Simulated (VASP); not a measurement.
A run of VASP 6.6.1:

The input INCAR:

```
SYSTEM = NaH
ALGO = Normal ; EDIFF = 1E-6
ENCUT = 500 ; GGA = PE
GGA_COMPAT = .FALSE. ; ISIF = 2
ISMEAR = 0 ; LASPH = .TRUE.
LCHARG = .FALSE. ; LREAL = .FALSE.
LWAVE = .FALSE. ; NBANDS = 11
NELM = 120 ; PREC = Accurate
SIGMA = 0.01
```

KPOINTS

```
k-points
0
G
  4 4 4
  0 0 0
```

File POSCAR:

```
NaH
1.0
    0.0000000000      2.5969210614      2.5969210614
    2.5969210614      0.0000000000      2.5969210614
    2.5969210614      2.5969210614      0.0000000000
Na H
1 1
Direct
    0.0000000000      0.0000000000      0.0000000000
    0.2500000000      0.2500000000      0.2500000000
```

Potentials or basis: VASP PAW PBE potentials, release 64 (Na_pv, H).

Launch:

```console
$ cat potpaw_PBE.64/Na_pv/POTCAR potpaw_PBE.64/H/POTCAR > POTCAR
$ mpirun -np 1 vasp_std > vasp.out
```

Hardware: 1 thread of Intel Xeon 8259CL, with other jobs on the host.

Q: Estimate the wall time of this run.

A: Wall time 7.3 s on 1 thread of Intel Xeon 8259CL, with other jobs on the host, peak memory 0.14 GiB. Counts: scf iterations 13, k points 8.
